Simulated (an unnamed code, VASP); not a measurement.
**One calculation of YTl, two programs**

```xyz
2
Lattice="3.8954 0.0000 0.0000 0.0000 3.8954 0.0000 0.0000 0.0000 3.8954" Properties=species:S:1:pos:R:3 pbc="T T T"
Y     1.9477    1.9477    1.9477
Tl    0.0000    0.0000    0.0000
```

Alike in both runs: task single point; functional r2SCAN; k mesh 8 × 8 × 8; occupations fermi-dirac, width 0.1 eV; no spin polarisation.

```csv
,VASP,unnamed code
version,VASP 6.6.1,unnamed code
potentials or method,"VASP PAW PBE potentials, release 64 (Y_sv, Tl_d), cutoff 550 eV","plane waves, PAW"
valence electrons in the cell,24,24
```

```csv
,VASP,unnamed code,unnamed code less VASP
pressure (GPa),-4.6,-4.6,+0.01
```

VASP's potentials were made for PBE, not for r2SCAN. The functional is the same, so the differences come from potentials, cutoffs and numerics.

Neither program's run includes spin-orbit coupling.
